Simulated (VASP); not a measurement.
**Zn2Co: single point with r2SCAN**

Crystal: Zn2Co.

```
Zn Co
1.0
     0.00000    2.78360    2.78360
     2.78360    0.00000    2.78360
     2.78360    2.78360    0.00000
Zn Co
2 1
Cartesian
  1.3918 1.3918 1.3918
  4.1754 4.1754 4.1754
  0.0000 0.0000 0.0000
```

```
Program                : VASP 6.6.1
Task                   : single point
Functional             : r2SCAN
Potentials or basis    : VASP PAW PBE potentials, release 64 (Zn, Co)
Cutoff                 : 520 eV
k mesh                 : 6 × 6 × 6
Occupations            : gaussian, width 0.1 eV
Spin                   : no spin polarisation
Dipole correction      : no
Further INCAR settings : ALGO = Normal; EDIFF = 1e-07; NBANDS = 24
```

```yaml
Pressure: 0.7 GPa
Band_gap_on_the_k_mesh: zero (an odd number of electrons rules out a gap without spin polarisation)
```

Levels at points of the mesh, in eV from the Fermi level:
| k point | band 13 | band 14 | band 15 | band 16 | band 17 | band 18 | band 19 | band 20 |
| --- | --- | --- | --- | --- | --- | --- | --- | --- |
| (0.00, 0.00, 0.00) | -1.66 | -1.66 | -0.47 | -0.47 | 6.82 | 6.82 | 6.82 | 7.31 |
| (0.50, 0.00, 0.00) | -1.24 | -1.24 | -0.43 | -0.43 | -0.31 | 4.39 | 4.39 | 7.28 |
| (0.50, 0.50, 0.00) | -2.34 | -0.53 | -0.50 | -0.50 | 0.07 | 0.28 | 0.28 | 4.34 |

Run time: 81 s on 1 thread of Intel(R) Xeon(R) Platinum 8488C (Sapphire Rapids), with other jobs on the host, peak memory 0.17 GiB.

Caveat: the PAW data sets were made with another functional, which shifts forces and pressure a little; the run has no spin polarisation. Spin polarisation is off, so any magnetic state and its effect on volume and gap are missing.
